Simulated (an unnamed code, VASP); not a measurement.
**One calculation of MgSe, two programs**

```
CELL_PARAMETERS angstrom
-1.94728 1.94728 2.75870
1.94728 -1.94728 2.75870
1.94728 1.94728 -2.75870
ATOMIC_POSITIONS crystal
Mg 0.95684 0.95684 0.00000
Se 0.45716 0.45716 0.00000
```

Change from the starting cell: species swapped into the GeAs type (I4mm, No. 107).

Alike in both runs: functional PBE; k mesh 5 × 5 × 5; occupations gaussian, width 0.15 eV; no spin polarisation.

The unnamed code relaxed the structure, and its values are those at the end. VASP's run is a single point on that final structure, the one shown.

```csv
,VASP,unnamed code
version,VASP 6.6.1,unnamed code
potentials or method,"VASP PAW PBE potentials, release 64 (Mg, Se), cutoff 600 eV","scalar-relativistic, plane waves, PAW"
valence electrons in the cell,8,26
```

VASP gave:

```
gap on the k mesh at the Fermi level (eV) : 2.13
least direct gap on the mesh (eV)         : 2.37
pressure (GPa)                            : -0.1
```

Problem. What did the unnamed code give for the same quantities?

Solution. gap on the k mesh at the Fermi level (eV): 2.16; least direct gap on the mesh (eV): 2.38; pressure (GPa): 0.0.

VASP's potentials hold 8 valence electrons a cell and the unnamed code's 26, so a difference there can come from the potentials and not from the codes.

The k mesh is coarse, so the values compare programs but aren't converged.

Time and hardware:

|  | unnamed code | VASP |
| --- | --- | --- |
| wall time | 5 s | not given |
| run on | 1 thread | 1 core |
| processor | AMD EPYC 9R45 (Zen 5) | Intel Xeon Platinum 8559C (Emerald Rapids) |
| launch command | `dft run input.yaml --threads 1 --pin off --max-ram 2560MiB --backend cpu --events-out ev --progress --plain --runs-dir out` | `mpirun -np 1 vasp_std > vasp.out` |

Each run was timed once on a host shared with other jobs, which can slow it. The unnamed code's time covers its whole relaxation, of 7 steps. The unnamed code was a development build. These times show the scale of the cost.
